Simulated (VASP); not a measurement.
A run of VASP 6.6.1:

The input INCAR:

```
SYSTEM = Pt
PREC     = Accurate       ! precision mode
ENCUT    = 400            ! plane-wave cutoff, eV
EDIFF    = 1E-6           ! SCF threshold, eV
ISMEAR   = -1             ! smearing method
SIGMA    = 0.05           ! smearing width, eV
LREAL    = .FALSE.        ! projectors in reciprocal space
LASPH    = .TRUE.         ! aspherical terms in the spheres
NELM     = 120            ! most SCF steps
ALGO     = Normal         ! electronic algorithm
ISIF     = 2              ! what is computed and relaxed
LWAVE    = .FALSE.        ! write WAVECAR
LCHARG   = .FALSE.        ! write CHGCAR
LDIPOL   = .TRUE.       
IDIPOL   = 3            
DIPOL    = 0.5 0.5 0.500
GGA      = PE             ! functional
NBANDS   = 17             ! bands
GGA_COMPAT= .FALSE.      
NELMDL   = -8
```

File KPOINTS:

```
Automatic mesh
0
G
  14 14 1
  0 0 0
```

POSCAR

```
Pt
1.0
    2.7597532167      0.0000000000      0.0000000000
   -1.3798766084      2.3900163939      0.0000000000
    0.0000000000      0.0000000000     18.3889000000
Pt
2
Direct
    0.8333333333      0.1666666667      0.4359961161
    0.1666666667      0.8333333333      0.5640038839
```

Potentials or basis: VASP PAW PBE potentials, release 64 (Pt).

Command:

```sh
$ cat potpaw_PBE.64/Pt/POTCAR > POTCAR
$ mpirun -np 1 vasp_std > vasp.out
```

Hardware: 1 thread of Intel Xeon 8481C (shared host).

Estimate the wall time of this run.

Run time: 35 s on 1 thread of Intel Xeon 8481C (shared host), peak memory 0.19 GiB. Counts: scf iterations 20, k points 24.
